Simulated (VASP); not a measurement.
BiPd3, 4 atoms in the cell. Symmetry: Fm-3m, No. 225, cubic system. Conventional cell: a = 6.473 Å, b = 6.473 Å, c = 6.473 Å, α = 90.00°, β = 90.00°, γ = 90.00°. Within 3.7 Å of Bi (site symmetry m-3m) lie 14 Pd at 2.80 to 3.24 Å. Pd (site symmetry m-3m) has 8 Pd at 2.80 Å and 6 Bi at 3.24 Å within 3.7 Å. Pd (site symmetry -43m) has 4 Bi at 2.80 Å and 10 Pd at 2.80 to 3.24 Å within 3.7 Å. 

```yaml
Program: VASP 6.6.1
Task: single point
Functional: PBEsol
Potentials_or_basis: VASP PAW PBE potentials, release 64 (Bi_d, Pd)
Cutoff: 500 eV
k_mesh: 6 × 6 × 6
Occupations: fermi-dirac, width 0.1 eV
Spin: no spin polarisation
Dipole_correction: no
Further_INCAR_settings: ALGO = Normal; EDIFF = 1e-06; NBANDS = 30
```

Potentials or basis: VASP PAW PBE potentials, release 64 (Bi_d, Pd).

Command:

```console
$ cat potpaw_PBE.64/Bi_d/POTCAR potpaw_PBE.64/Pd/POTCAR > POTCAR
$ mpirun -np 1 vasp_std > vasp.out
```

Hardware: 1 thread of Intel Xeon 8481C, on a shared host.

Question: How long does it take, and how much memory?

Answer: Wall time 40 s on 1 thread of Intel Xeon 8481C (shared host), peak memory 0.21 GiB. Counts: scf iterations 13, k points 16.
